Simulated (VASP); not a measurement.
NbH2: single point with PBEsol

The system is NbH2.

```xyz
3
Lattice="0.0066 2.2615 2.2483 2.2615 0.0066 2.2483 2.2815 2.2815 -0.0134" Properties=species:S:1:pos:R:3 pbc="T T T"
Nb    0.0000    0.0000    0.0000
H     1.1423    1.1423    1.1113
H     3.4073    3.4073    3.3721
```

```json
{
 "Program": "VASP 6.6.1",
 "Task": "single point",
 "Functional": "PBEsol",
 "Potentials or basis": "VASP PAW PBE potentials, release 64 (Nb_sv, H)",
 "Cutoff": "520 eV",
 "k mesh": "10 × 10 × 10",
 "Occupations": "fermi-dirac, width 0.15 eV",
 "Spin": "no spin polarisation"
}
```

The pressure is -1.4 GPa and the band gap on the k mesh is zero (an odd number of electrons rules out a gap without spin polarisation).

Stress tensor (GPa, compression positive):
```
-1.68 -1.05  0.52
-1.05 -1.68  0.52
 0.52  0.52 -0.87
```

Levels at points of the mesh, in eV from the Fermi level:
| k point | band 6 | band 7 | band 8 | band 9 | band 10 | band 11 |
| --- | --- | --- | --- | --- | --- | --- |
| (0.00, 0.00, 0.00) | -1.47 | -1.32 | -1.31 | -1.07 | 1.31 | 1.38 |
| (0.50, 0.00, 0.00) | -4.82 | -1.32 | -1.15 | 2.74 | 2.83 | 5.07 |
| (0.50, 0.50, 0.00) | -4.90 | -4.44 | 2.92 | 3.02 | 3.03 | 7.05 |
| (0.00, 0.00, 0.50) | -5.01 | -1.19 | -1.17 | 2.70 | 2.77 | 5.27 |
| (0.50, 0.00, 0.50) | -4.97 | -4.44 | 2.90 | 3.01 | 3.05 | 7.18 |
| (0.50, 0.50, 0.50) | -4.89 | -1.26 | -1.18 | 2.68 | 2.84 | 5.14 |

It took 88 s on 1 thread of Intel Xeon 8259CL, on a shared host, peak memory 0.21 GiB.

Caveat: the PAW data sets were made with another functional, which shifts forces and pressure a little.
